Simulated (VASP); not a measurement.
Input of a VASP 6.6.1 run:

The input INCAR:

```
SYSTEM = ZnS
PREC = Accurate ; ENCUT = 600
EDIFF = 1E-8 ; ISMEAR = 0
SIGMA = 0.01 ; LREAL = .FALSE.
LASPH = .TRUE. ; NELM = 100
ALGO = Normal ; ISIF = 3
LWAVE = .FALSE. ; LCHARG = .FALSE.
GGA = PE ; IBRION = 6
NFREE = 2 ; POTIM = 0.015
NSW = 1
```

Contents of KPOINTS:

```
Automatic mesh
0
G
  10 10 10
  0 0 0
```

Contents of POSCAR:

```
ZnS
1.0
    0.0000000000      2.5671370829      2.5671370829
    2.5671370829      0.0000000000      2.5671370829
    2.5671370829      2.5671370829      0.0000000000
Zn S
1 1
Direct
    0.0000000000      0.0000000000      0.0000000000
    0.7500000000      0.7500000000      0.7500000000
```

Potentials or basis: VASP PAW PBE potentials, release 64 (Zn, S).

Launch:

```sh
$ cat potpaw_PBE.64/Zn/POTCAR potpaw_PBE.64/S/POTCAR > POTCAR
$ mpirun -np 1 vasp_std > vasp.out
```

Q: Predict the elastic constants C11, C12, C44.

A: 163, 133, 42 GPa.

Q: What does it give for the Voigt bulk modulus?

A: 143 GPa.

Q: Estimate the highest phonon frequency at Γ, LO-TO splitting left out.

A: 350 cm⁻¹.

Phonon frequencies in cm⁻¹ (negative: imaginary):
```csv
q point,frequencies
"(0.000, 0.000, 0.000)",0 0 0 350 350 350
```

Note on the elastic constants: the cell is under a pressure of 18.3 GPa, the mean of the first three numbers on OUTCAR's first "in kB" line. VASP's IBRION = 6 tables leave the pressure out of the nine constants of the upper-left block (C11, C12, …, C33). This is a convention, and it matters only for a stressed cell: the moduli and the test of stability need the slopes of stress against strain, which include it. So 18.3 GPa was added to those nine, and the others, such as C44, are unchanged. That makes C11 163 GPa in place of 145, and the Voigt bulk modulus 143 GPa in place of 125.

Caveat: the cell is under stress, which shifts elastic constants.

Timing: the PBE elastic-constant run behind this (2 atoms in its input) took 35 min (wall time) on one MPI rank of Intel Xeon 8259CL. The host was shared with other jobs.
